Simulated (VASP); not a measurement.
Set up this calculation in VASP 6.6.1, as the native input.

```yaml
Task: single point
Functional: PBE
Potentials_or_basis: VASP PAW PBE potentials, release 64 (Al, P)
Cutoff: 400 eV
k_mesh: 12 × 12 × 1
Occupations: fermi-dirac, width 0.02 eV
Spin: no spin polarisation
Dipole_correction: yes
Further_INCAR_settings: ALGO = Normal; EDIFF = 1e-06; NBANDS = 11; NELMDL = -8
```

The structure of AlP lies in POSCAR:

```
AlP
1.0
    3.9395555776      0.0000000000      0.0000000000
   -1.9697777888      3.4117552099      0.0000000000
    0.0000000000      0.0000000000     24.6000000000
Al P
1 1
Direct
    0.3333333333      0.6666666667      0.3332724527
    0.6666666667      0.3333333333      0.3333942139
```

One way to write it, as run:

INCAR

```
ALGO     = Normal         # electronic algorithm
DIPOL    = 0.5 0.5 0.333
EDIFF    = 1E-6           # SCF threshold, eV
ENCUT    = 400            # plane-wave cutoff, eV
GGA      = PE             # functional
GGA_COMPAT= F            
IDIPOL   = 3            
ISIF     = 2              # what is computed and relaxed
ISMEAR   = -1             # smearing method
LASPH    = T              # aspherical terms in the spheres
LCHARG   = T              # write CHGCAR
LDIPOL   = T            
LELF     = T              # ELF
LREAL    = F              # projectors in reciprocal space
LVACPOTAV= T            
LVHAR    = T            
LWAVE    = F              # write WAVECAR
NBANDS   = 11             # bands
NELM     = 120            # most SCF steps
NELMDL   = -8           
PREC     = Accurate       # precision mode
SIGMA    = 0.02           # smearing width, eV
```

KPOINTS

```
k-points
0
Gamma
  12 12 1
```

Potentials or basis: VASP PAW PBE potentials, release 64 (Al, P).

Command:

```console
$ cat potpaw_PBE.64/Al/POTCAR potpaw_PBE.64/P/POTCAR > POTCAR
$ mpirun -np 1 vasp_std > vasp.out
```

Results of the run:

The band gap on the k mesh is 2.32 eV (least direct gap 2.63 eV).

Wall time 3.2 min on 1 thread of Intel Xeon 8481C, with other jobs on the host, peak memory 0.34 GiB.
